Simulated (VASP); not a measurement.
# Si: relaxation of cell and atoms with PBE

Si:

```
CELL_PARAMETERS angstrom
-2.29194 2.29194 1.23633
2.29194 -2.29194 1.23633
2.29194 2.29194 -1.23633
ATOMIC_POSITIONS crystal
Si 0.62500 0.87500 0.75000
Si 0.37500 0.12500 0.25000
```

| Item | Value |
| --- | --- |
| Program | VASP 6.6.1 |
| Task | relaxation of cell and atoms |
| Functional | PBE |
| Potentials or basis | VASP PAW PBE potentials, release 64 (Si) |
| Cutoff | 600 eV |
| k mesh | 17 × 17 × 17 |
| Occupations | fermi-dirac, width 0.1 eV |
| Spin | no spin polarisation |
| Target pressure | 26 GPa |
| Dipole correction | no |
| Further INCAR settings | ALGO = Normal; EDIFF = 1e-06; IBRION = 2; EDIFFG = -0.005; NSW = 32; ISIF = 3 |

The relaxed volume is 12.98 Å³/atom. The relaxed cell is a = 3.468 Å, b = 3.468 Å, c = 3.468 Å, α = 97.30°, β = 97.30°, γ = 138.24°, the space group after relaxing (to 0.1 Å) is I4_1/amd (No. 141) and the energy change on relaxing (the run minimises the enthalpy) is +1.1 meV/atom. The ionic steps are 3, the pressure after relaxing is 26.0 GPa and the band gap on the k mesh is zero (bands 4 and 5 overlap by 7.13 eV).

The path:
```
step  energy change (eV)  largest force (eV/Å)  pressure (GPa)  volume (Å³)
   1              0.0000                0.0000           25.89        25.98
   2              0.0056                0.0000           26.17        25.94
   3              0.0022                0.0000           26.00        25.96
```

Final structure:
```
Si
1.0
    -2.29150    2.29150    1.23615
     2.29150   -2.29150    1.23615
     2.29150    2.29150   -1.23615
Si
2
Direct
  0.62500 0.87500 0.75000
  0.37500 0.12500 0.25000
```

Levels at points of the mesh, in eV from the Fermi level:
```
           k point  band 1  band 2  band 3  band 4  band 5  band 6  band 7  band 8
(0.00, 0.00, 0.00)  -15.24   -3.00   -3.00   -1.86    0.76    8.01   10.07   10.07
```

Run time: 90 s on 1 thread of AMD EPYC 9R45 96-Core Processor (Zen 5), with other jobs on the host, peak memory 0.19 GiB.

Caveat: the cell is relaxed towards a set pressure, so the run minimises the enthalpy, not the energy.
